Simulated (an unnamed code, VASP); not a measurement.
**CdSe: VASP beside the unnamed code**

```
Cd Se
1.0
     4.31335    0.00000    0.00000
     0.00000    6.10000    0.00000
     0.00000    0.00000   24.78340
Cd Se
6 6
Direct
  0.00000 0.05227 0.29754
  0.50000 0.47963 0.35907
  0.00000 0.98382 0.45911
  0.50000 0.48382 0.54089
  0.00000 0.97963 0.64093
  0.50000 0.55227 0.70246
  0.50000 0.25732 0.26730
  0.00000 0.73608 0.36885
  0.50000 0.24088 0.45201
  0.00000 0.74088 0.54799
  0.50000 0.23608 0.63115
  0.00000 0.75732 0.73270
```

Alike in both runs: functional PBE; k mesh 6 × 4 × 1; occupations gaussian, width 0.03 eV; no spin polarisation.

The unnamed code relaxed the structure, and its values are those at the end. VASP's run is a single point on that final structure, the one shown.

```csv
,VASP,unnamed code
version,VASP 6.6.1,unnamed code
potentials or method,"VASP PAW PBE potentials, release 64 (Cd, Se), cutoff 520 eV","scalar-relativistic, plane waves, PAW"
valence electrons in the cell,108,216
```

|  | VASP | unnamed code | unnamed code less VASP |
| --- | --- | --- | --- |
| gap on the k mesh at the Fermi level (eV) | 1.09 | 1.09 | -0.002 |
| least direct gap on the mesh (eV) | 1.09 | 1.09 | -0.002 |
| rms of the force components (eV/Å) | 0.011 | 0.001 | -0.0101 |

With one functional, cell and mesh, what is left measures potentials, basis and numerics. VASP's potentials hold 108 valence electrons a cell and the unnamed code's 216, so a difference there can come from the potentials and not from the codes.

Cost of the runs:

- unnamed code: 121 s of wall time on 4 threads of an Intel Xeon Platinum 8259CL (Skylake/Cascade Lake), started by `dft run input.yaml --threads 4 --pin off --max-ram 10240MiB --backend cpu --events-out ev --progress --plain --runs-dir out`.

Each run was timed once on a shared host, so it is rough. The unnamed code's time covers its whole relaxation, of 6 steps. The unnamed code was a development build.
